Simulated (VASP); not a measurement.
# Na (P6_3/mmc) in VASP: further runs

Na is run at these levels: LDA; tasks: single point.

Program: VASP 6.6.1. These are calculated values, not measurements. Logs are shortened: lines on timing, memory, paths and dates and some standing lists are left out, and cuts for length are marked.

### Step 1. The cell of the first run

It takes space group P6_3/mmc (No. 194, hexagonal). The conventional cell has a = 3.625 Å, b = 3.625 Å, c = 11.767 Å, α = 90.00°, β = 90.00°, γ = 120.00°. Within 4.7 Å of Na (site symmetry -3m) lie 12 Na at 3.61 to 3.62 Å. Within 4.7 Å of Na (site symmetry -6m2) lie 12 Na at 3.61 to 3.62 Å.

This isn't the form of Na at room conditions, which is bcc.

### Step 2. Single point, LDA (33.48 Å³/atom)

Input file INCAR:

```
PREC = Accurate ; ENCUT = 520
EDIFF = 1E-7 ; ISMEAR = -1
SIGMA = 0.1 ; LREAL = False
LASPH = True ; NELM = 60
ALGO = Normal ; ISIF = 2
LWAVE = False ; LCHARG = False
GGA = CA ; NBANDS = 22
```

Input file KPOINTS:

```
Automatic mesh
0
Gamma
  11 11 3
```

Input file POSCAR:

```
Na
1.0
    3.6249587456      0.0000000000      0.0000000000
   -1.8124793728      3.1393063613      0.0000000000
    0.0000000000      0.0000000000     11.7672830842
Na
4
Direct
    0.0000000000      0.0000000000      0.0000000000
    0.0000000000      0.0000000000      0.5000000000
    0.3333333333      0.6666666667      0.2500000000
    0.6666666667      0.3333333333      0.7500000000
```

Potentials or basis: VASP PAW LDA potentials, release 64 (Na_pv).

The run is started by

```sh
cat potpaw_LDA.64/Na_pv/POTCAR > POTCAR
mpirun -np 1 vasp_std > vasp.out
```

OUTCAR:

```text
PREC = Accurate
   ENCUT = 520
   EDIFF = 1E-7
   ISMEAR = -1
   LREAL = False
   LASPH = True
   NELM = 60
   ISIF = 2
   GGA = CA

 ion  position               nearest neighbor table
   1  0.000  0.000  0.000-
   2  0.000  0.000  0.500-
   3  0.333  0.667  0.250-
   4  0.667  0.333  0.750-

  LATTYP: Found a hexagonal cell.
 ALAT       =     3.6249587456
 C/A-ratio  =     3.2461840010

  Lattice vectors:

 A1 = (   3.6249587456,   0.0000000000,   0.0000000000)
 A2 = (  -1.8124793728,   3.1393063613,   0.0000000000)
 A3 = (   0.0000000000,   0.0000000000,  11.7672830842)

Analysis of symmetry for initial positions (statically):
=====================================================================
 Subroutine PRICEL returns:
 Original cell was already a primitive cell.

 Routine SETGRP: Setting up the symmetry group for a
 hexagonal supercell.

 Subroutine GETGRP returns: Found 24 space group operations
 (whereof 12 operations were pure point group operations)
 out of a pool of 24 trial point group operations.

The static configuration has the point symmetry D_3d.
 The point group associated with its full space group is D_6h.

Analysis of symmetry for dynamics (positions and initial velocities):
=====================================================================
 Subroutine PRICEL returns:
 Original cell was already a primitive cell.

 Routine SETGRP: Setting up the symmetry group for a
 hexagonal supercell.

 Subroutine GETGRP returns: Found 24 space group operations
 (whereof 12 operations were pure point group operations)
 out of a pool of 24 trial point group operations.

The dynamic configuration has the point symmetry D_3d.
 The point group associated with its full space group is D_6h.

 Subroutine INISYM returns: Found 24 space group operations
 (whereof 12 operations are pure point group operations),
 and found     1 'primitive' translations

----------------------------------------------------------------------------------------

[... 87 lines left out ...]
   PREC   = accura    normal or accurate (medium, high low for compatibility)
   ISTART =      0    job   : 0-new  1-cont  2-samecut
   ICHARG =      2    charge: 1-file 2-atom 10-const
   ISPIN  =      1    spin polarized calculation?
   LNONCOLLINEAR =      F non collinear calculations
   LSORBIT =      F    spin-orbit coupling
   LASPH  =      T    aspherical Exc in radial PAW
   ENCUT  =  520.0 eV  38.22 Ry    6.18 a.u.   6.74  6.74 21.88*2*pi/ulx,y,z
   NELM   =     60;   NELMIN=  2; NELMDL= -5     # of ELM steps
   EDIFF  = 0.1E-06   stopping-criterion for ELM
   LREAL  =      F    real-space projection
   EDIFFG = 0.1E-05   stopping-criterion for IOM
   NSW    =      0    number of steps for IOM
   IBRION =     -1    ionic relax: 0-MD 1-quasi-New 2-CG
   NFREE  =      0    steps in history (QN), initial steepest desc. (CG)
   ISIF   =      2    stress and relaxation
   ISYM   =      2    0-nonsym 1-usesym 2-fastsym
   POTIM  = 0.5000    time-step for ionic-motion
   TEBEG  =    0.0;   TEEND  =   0.0 temperature during run
   PSTRESS=    0.0 pullay stress
   NELECT =      28.0000    total number of electrons
   NUPDOWN=      -1.0000    fix difference up-down
   EMIN   =  10.00;   EMAX   =-10.00  energy-range for DOS
   EFERMI =   0.00;   METHOD = LEGACY
   ISMEAR =    -1;   SIGMA  =   0.10  broadening in eV -4-tet -1-fermi 0-gaus
   EFERMI_NEDOS =   21; number of points for ismear=-14 and -15
   IALGO  =     38    algorithm
   IMIX   =      4    mixing-type and parameters
     AMIX     =   0.40;   BMIX     =  1.00
     AMIX_MAG =   1.60;   BMIX_MAG =  1.00
  volume/ion in A,a.u.               =      33.48       225.92
  Fermi-wavevector in a.u.,A,eV,Ry     =   0.971680  1.836209 12.846100  0.944162
  Thomas-Fermi vector in A             =   2.101917
   LORBIT       =      0    0 simple, 1 ext, 2 COOP (PROOUT), +10 PAW based schemes
   GGA     = CA    functional components
   LHFCALC =     F    Hartree Fock is set to
   AEXX    =    0.0000 exact exchange contribution
   IVDW    =     0    specifies the selected vdW correction
   LEPSILON=     F    determine dielectric tensor
   LRPA    =     F    only Hartree local field effects (RPA)
 non-spin polarized calculation
  energy-cutoff  :      520.00
  volume of cell :      133.91
 maximum number of plane-waves:      3627
 NGX is ok and might be reduce to    28

 number of electron      28.0000010 magnetization

 Free energy of the ion-electron system (eV)
  ---------------------------------------------------
  ext. energy  EPLUGINS =         0.00000000
  ---------------------------------------------------
  free energy    TOTEN  =        -5.84156272 eV

  energy without entropy =       -5.77348141  energy(sigma->0) =       -5.80752206

 E-fermi :   0.4752     XC(G=0):  -7.0199

 val. band max:        0.4401536683   @ k =   0.2727   0.1818   0.0000
 cond. band min:       0.4754679828   @ k =   0.1818   0.0000   0.3333
 fundamental gap:      0.0353143145
 Fermi energy:         0.4751895362

 k-point     1 :       0.0000    0.0000    0.0000
  band No.  band energies     occupation
      1     -24.4562      2.00000
      2     -24.4304      2.00000
      3     -24.4300      2.00000
      4     -24.4116      2.00000
      5     -24.4116      2.00000
      6     -24.4080      2.00000
[... 589 lines left out ...]
     21       7.2447      0.00000
     22       7.4398      0.00000

 [... further k-points ...]

------------------------ aborting loop because EDIFF is reached ----------------------------------------

  FORCE on cell =-STRESS in cart. coord.  units (eV):
  Direction    XX          YY          ZZ          XY          YZ          ZX
  --------------------------------------------------------------------------------------
  -------------------------------------------------------------------------------------
  Total       -0.0896539     -0.0896539      0.1293243      0.0000000      0.0000000      0.0000000
  in kB       -1.0726722     -1.0726722      1.5473112      0.0000000      0.0000000      0.0000000
  external PRESSURE =      -0.1993444 kB  Pullay stress =       0.0000000 kB

 VOLUME and BASIS-vectors are now :
 -----------------------------------------------------------------------------
  energy-cutoff  :      520.00
  volume of cell :      133.91
      direct lattice vectors                 reciprocal lattice vectors
     3.624958746  0.000000000  0.000000000     0.275865208  0.159270852  0.000000000
    -1.812479373  3.139306361  0.000000000     0.000000000  0.318541705  0.000000000
     0.000000000  0.000000000 11.767283084     0.000000000  0.000000000  0.084981384

 POSITION                                       TOTAL-FORCE (eV/Angst)
 -----------------------------------------------------------------------------------
      0.00000      0.00000      0.00000         0.000000      0.000000      0.000000
      0.00000      0.00000      5.88364         0.000000      0.000000      0.000000
     -0.00000      2.09287      2.94182         0.000000      0.000000     -0.000000
      1.81248      1.04644      8.82546        -0.000000     -0.000000      0.000000
 -----------------------------------------------------------------------------------
    total drift:                                0.000000     -0.000000      0.000000

  FREE ENERGIE OF THE ION-ELECTRON SYSTEM (eV)
  ---------------------------------------------------
  free  energy   TOTEN  =        -5.8415627158 eV

  energy  without entropy=       -5.7734814119  energy(sigma->0) =       -5.80752206
```

stdout:

```text
POSCAR found type information on POSCAR Na
 POSCAR found :  1 types and       4 ions
 scaLAPACK will be used
 LDA part: xc-table for (Slater(with rela. corr.)+CA(PZ))
 , standard interpolation
 POSCAR, INCAR and KPOINTS ok, starting setup
 FFT: planning ... GRIDC
 FFT: planning ... GRID_SOFT
 FFT: planning ... GRID
 WAVECAR not read
 entering main loop
```

Wall time 2.1 min (1 thread of Intel Xeon 8259CL, shared host); peak memory 0.22 GiB.

What came out:

- Free energy: -5.8416 eV
- Pressure: 0.0 GPa
- Band gap on the k mesh: zero (bands 14 and 15 overlap by 3.62 eV)

Levels at points of the mesh, in eV from the Fermi level:
| k point | band 12 | band 13 | band 14 | band 15 | band 16 | band 17 | band 18 | band 19 |
| --- | --- | --- | --- | --- | --- | --- | --- | --- |
| (0.00, 0.00, 0.00) | -24.88 | -3.52 | -2.41 | -2.41 | 0.60 | 1.04 | 5.90 | 5.90 |

### Step 3. Single point, LDA (34.82 Å³/atom)

This run uses another cell than the first one, of 34.82 Å³/atom.

Input file INCAR:

```
PREC = Accurate ; ENCUT = 520
EDIFF = 1E-6 ; ISMEAR = -1
SIGMA = 0.1 ; LREAL = False
LASPH = True ; NELM = 100
ALGO = Normal ; ISIF = 2
LWAVE = False ; LCHARG = True
LELF = True ; LVHAR = True
NBANDS = 22
```

Input file KPOINTS:

```
regular mesh
0
Gamma
  11 11 3
```

Input file POSCAR:

```
Na
1.0
    3.6726610415      0.0000000000      0.0000000000
   -1.8363305208      3.1806177615      0.0000000000
    0.0000000000      0.0000000000     11.9221335142
Na
4
Direct
    0.0000000000      0.0000000000      0.0000000000
    0.0000000000      0.0000000000      0.5000000000
    0.3333333333      0.6666666667      0.2500000000
    0.6666666667      0.3333333333      0.7500000000
```

Potentials or basis: VASP PAW LDA potentials, release 64 (Na_pv).

The run is started by

```sh
cat potpaw_LDA.64/Na_pv/POTCAR > POTCAR
mpirun -np 1 vasp_std > vasp.out
```

Run time: 1.9 min. Hardware: 1 thread of Intel Xeon 8259CL, shared host; peak memory 0.23 GiB.

The run converged. Its results:

- Free energy: -5.8356 eV
- Pressure: -0.3 GPa
- Band gap on the k mesh: zero (bands 14 and 15 overlap by 3.53 eV)

Stress tensor (GPa, compression positive):
```
-0.43  0.00  0.00
 0.00 -0.43  0.00
 0.00  0.00 -0.19
```

Levels at points of the mesh, in eV from the Fermi level:
```
           k point  band 12  band 13  band 14  band 15  band 16  band 17  band 18  band 19
(0.00, 0.00, 0.00)   -24.91    -3.43    -2.35    -2.35     0.60     1.00     5.76     5.77
```

### Step 4. Single point, LDA (36.16 Å³/atom)

This run uses another cell than the first one, of 36.16 Å³/atom.

Input file INCAR:

```
PREC = Accurate ; ENCUT = 520
EDIFF = 1E-6 ; ISMEAR = -1
SIGMA = 0.1 ; LREAL = F
LASPH = T ; NELM = 100
ALGO = Normal ; ISIF = 2
LWAVE = F ; LCHARG = T
LELF = T ; LVHAR = T
NBANDS = 22
```

KPOINTS is that of step 3.

Input file POSCAR:

```
Na
1.0
    3.7191553576      0.0000000000      0.0000000000
   -1.8595776788      3.2208830203      0.0000000000
    0.0000000000      0.0000000000     12.0730626190
Na
4
Direct
    0.0000000000      0.0000000000      0.0000000000
    0.0000000000      0.0000000000      0.5000000000
    0.3333333333      0.6666666667      0.2500000000
    0.6666666667      0.3333333333      0.7500000000
```

Potentials or basis: VASP PAW LDA potentials, release 64 (Na_pv).

The run is started by

```sh
cat potpaw_LDA.64/Na_pv/POTCAR > POTCAR
mpirun -np 1 vasp_std > vasp.out
```

OUTCAR:

```text
PREC = Accurate
   ENCUT = 520
   EDIFF = 1E-6
   ISMEAR = -1
   LREAL = F
   LASPH = T
   NELM = 100
   ISIF = 2

 ion  position               nearest neighbor table
   1  0.000  0.000  0.000-
   2  0.000  0.000  0.500-
   3  0.333  0.667  0.250-
   4  0.667  0.333  0.750-

  LATTYP: Found a hexagonal cell.
 ALAT       =     3.7191553576
 C/A-ratio  =     3.2461840010

  Lattice vectors:

 A1 = (   3.7191553576,   0.0000000000,   0.0000000000)
 A2 = (  -1.8595776788,   3.2208830203,   0.0000000000)
 A3 = (   0.0000000000,   0.0000000000,  12.0730626190)

Analysis of symmetry for initial positions (statically):
=====================================================================
 Subroutine PRICEL returns:
 Original cell was already a primitive cell.

 Routine SETGRP: Setting up the symmetry group for a
 hexagonal supercell.

[... 167 lines left out ...]
  ---------------------------------------------------
  free energy    TOTEN  =        -5.81964175 eV

  energy without entropy =       -5.74938931  energy(sigma->0) =       -5.78451553

 E-fermi :   0.2431     XC(G=0):  -6.7979

 val. band max:        0.2099976558   @ k =   0.2727   0.1818   0.0000
 cond. band min:       0.2444896813   @ k =   0.1818   0.0000   0.3333
 fundamental gap:      0.0344920255
 Fermi energy:         0.2431233984

 k-point     1 :       0.0000    0.0000    0.0000
  band No.  band energies     occupation
      1     -24.7298      2.00000
      2     -24.7102      2.00000
      3     -24.7098      2.00000
      4     -24.6960      2.00000
      5     -24.6960      2.00000
      6     -24.6932      2.00000
[... 589 lines left out ...]
     21       6.7277      0.00000
     22       6.8892      0.00000

 [... further k-points ...]

------------------------ aborting loop because EDIFF is reached ----------------------------------------

  FORCE on cell =-STRESS in cart. coord.  units (eV):
  Direction    XX          YY          ZZ          XY          YZ          ZX
  --------------------------------------------------------------------------------------
  -------------------------------------------------------------------------------------
  Total       -0.6020748     -0.6020748     -0.4017451      0.0000000      0.0000000      0.0000000
  in kB       -6.6699763     -6.6699763     -4.4506605      0.0000000      0.0000000      0.0000000
  external PRESSURE =      -5.9302044 kB  Pullay stress =       0.0000000 kB

 VOLUME and BASIS-vectors are now :
 -----------------------------------------------------------------------------
  energy-cutoff  :      520.00
  volume of cell :      144.62
      direct lattice vectors                 reciprocal lattice vectors
     3.719155358  0.000000000  0.000000000     0.268878254  0.155236932  0.000000000
    -1.859577679  3.220883020  0.000000000     0.000000000  0.310473865  0.000000000
     0.000000000  0.000000000 12.073062619     0.000000000  0.000000000  0.082829025

 POSITION                                       TOTAL-FORCE (eV/Angst)
 -----------------------------------------------------------------------------------
      0.00000      0.00000      0.00000        -0.000000     -0.000000     -0.000000
      0.00000      0.00000      6.03653        -0.000000     -0.000000     -0.000000
     -0.00000      2.14726      3.01827         0.000000     -0.000000     -0.000000
      1.85958      1.07363      9.05480        -0.000000      0.000000      0.000000
 -----------------------------------------------------------------------------------
    total drift:                                0.000000     -0.000000      0.000000

  FREE ENERGIE OF THE ION-ELECTRON SYSTEM (eV)
  ---------------------------------------------------
  free  energy   TOTEN  =        -5.8196417475 eV

  energy  without entropy=       -5.7493893140  energy(sigma->0) =       -5.78451553
```

Wall time 95 s (1 thread of Intel Xeon 8259CL, shared host); peak memory 0.23 GiB.

What came out:

```yaml
Free_energy: -5.8196 eV
Pressure: -0.6 GPa
Band_gap_on_the_k_mesh: zero (bands 14 and 15 overlap by 3.45 eV)
```

Stress tensor (GPa, compression positive):
```
-0.67  0.00  0.00
 0.00 -0.67  0.00
 0.00  0.00 -0.45
```

[end of part 1 of 2]

The gap in the log of VASP goes by the Fermi energy; the results here count the filled bands.